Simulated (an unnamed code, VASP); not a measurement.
## FeO in VASP and in the unnamed code

File POSCAR:

```
FeO
1.0
    2.9029055100      0.0000000000      0.0000000000
   -1.4514527500      2.5139899200      0.0000000000
    0.0000000000      0.0000000000      2.8330919500
Fe O
1 1
Direct
    0.0000000000      0.0000000000      0.0000000000
    0.6666666667      0.3333333333      0.5000000000
```

File INCAR.step1:

```
SYSTEM = FeO
ALGO     = Normal         ! electronic algorithm
EDIFF    = 1E-5           ! SCF threshold, eV
ENCUT    = 520            ! plane-wave cutoff, eV
GGA      = PE             ! functional
ISIF     = 2              ! what is computed and relaxed
ISMEAR   = -1             ! smearing method
ISPIN    = 2              ! spin polarisation
LASPH    = .True.         ! aspherical terms in the spheres
LCHARG   = .False.        ! write CHGCAR
LMAXMIX  = 4              ! l up to which the mixer works
LORBIT   = 11             ! projections on sites
LREAL    = .False.        ! projectors in reciprocal space
LWAVE    = .True.         ! write WAVECAR
MAGMOM   = 3 0            ! initial moments
NBANDS   = 18             ! bands
NELM     = 150            ! most SCF steps
PREC     = Accurate       ! precision mode
SIGMA    = 0.05           ! smearing width, eV
```

INCAR.step2

```
SYSTEM = FeO
AEXX     = 0.25           ! exact-exchange fraction
ALGO     = Normal         ! electronic algorithm
EDIFF    = 1E-7           ! SCF threshold, eV
ENCUT    = 520            ! plane-wave cutoff, eV
GGA      = PE             ! functional
HFSCREEN = 0.3            ! screening, 1/A
ISIF     = 2              ! what is computed and relaxed
ISMEAR   = -1             ! smearing method
ISPIN    = 2              ! spin polarisation
ISTART   = 1            
LASPH    = .True.         ! aspherical terms in the spheres
LCHARG   = .False.        ! write CHGCAR
LHFCALC  = .True.         ! exact exchange
LMAXMIX  = 4              ! l up to which the mixer works
LORBIT   = 11             ! projections on sites
LREAL    = .False.        ! projectors in reciprocal space
LWAVE    = .False.        ! write WAVECAR
MAGMOM   = 3 0            ! initial moments
NBANDS   = 18             ! bands
NELM     = 150            ! most SCF steps
PREC     = Accurate       ! precision mode
PRECFOCK = Normal       
SIGMA    = 0.05           ! smearing width, eV
```

File KPOINTS:

```
k-points
0
Gamma
  5 5 5
  0 0 0
```

File input:

```
crystal:
  lattice:
    - [2.90290551, 0.0, 0.0]
    - [-1.45145275, 2.51398992, 0.0]
    - [0.0, 0.0, 2.83309195]
  atoms:
    - { symbol: Fe, position: [0.0, 0.0, 0.0], spin: 3.0 }
    - { symbol: O, position: [0.6666666667, 0.3333333333, 0.5] }
hamiltonian:
  xc: { exchange: pbe, correlation: pbe, exx: { coeff: 0.25, omega: 0.3 } }
  pseudopotentials: { kind: paw }
magnetization:
  spin_polarized: true
kpoints:
  mp_grid: { grid: [5, 5, 5] }
  band_path:
    path:
      - [[0.0, 0.0, 0.0], [0.5, 0.0, 0.0], [0.3333333333, 0.3333333333, 0.0], [0.0, 0.0, 0.0], [0.0, 0.0, 0.5], [0.5, 0.0, 0.5], [0.3333333333, 0.3333333333, 0.5], [0.0, 0.0, 0.5]]
      - [[0.5, 0.0, 0.5], [0.5, 0.0, 0.0]]
      - [[0.3333333333, 0.3333333333, 0.0], [0.3333333333, 0.3333333333, 0.5]]
    npoints: 4
scf:
  occupations: { method: fermi_dirac, width: 0.05 }
  n_extra_bands: 6
output:
  forces: true
  stress: true
  eigenvalues: true
  fatbands: false
  write_density: true
  write_potential: true
  elf: true
  volumetric_format: npy
```

Alike in both runs: functional PBE-based screened hybrid with a share of 0.25 of exact exchange and HFSCREEN = 0.3; k mesh 5 × 5 × 5; occupations fermi-dirac, width 0.05 eV; collinear spin.

```csv
,VASP,unnamed code
version,VASP 6.6.1,unnamed code
potentials or method,"VASP PAW PBE potentials, release 64 (Fe, O)",unnamed-code PAW
plane-wave cutoff (eV),520,420
valence electrons in the cell,14,22
task,single point,band structure
```

VASP gave:

- gap on the k mesh at the Fermi level (eV): none
- pressure (GPa): -15.7
- traceless stress, the component that is largest in VASP (GPa): -7.49
- net moment per atom (μB): 2.00
- size of the moment on the site where the two differ most (μB): 3.71

**Question.** Estimate the unnamed code's values.

**Answer.** gap on the k mesh at the Fermi level (eV): none; pressure (GPa): -16.4; traceless stress, the component that is largest in VASP (GPa): -6.41; net moment per atom (μB): 2.01; size of the moment on the site where the two differ most (μB): 3.67.

VASP's potentials were made for PBE, not for PBE-based screened hybrid. Site moments also hang on the region over which each program counts them. A gap of «none» marks a metal or a gap that the smearing closes. The functional is the same, so the differences come from potentials, cutoffs and numerics. VASP's potentials hold 14 valence electrons a cell and the unnamed code's 22, so a difference there can come from the potentials and not from the codes.

The k mesh is coarse, so the values compare programs but aren't converged. Noted on the unnamed code's run: the magnetic or orbital state may not be the lowest.

How long it took:

- unnamed code: 141 s of wall time on 1 NVIDIA H100 GPU, with 2 threads of an AMD EPYC 7R13 (Zen 3).

Each run was timed once on a host shared with other jobs, which can slow it. A time includes anything else that the run computed. The unnamed code was a development build.
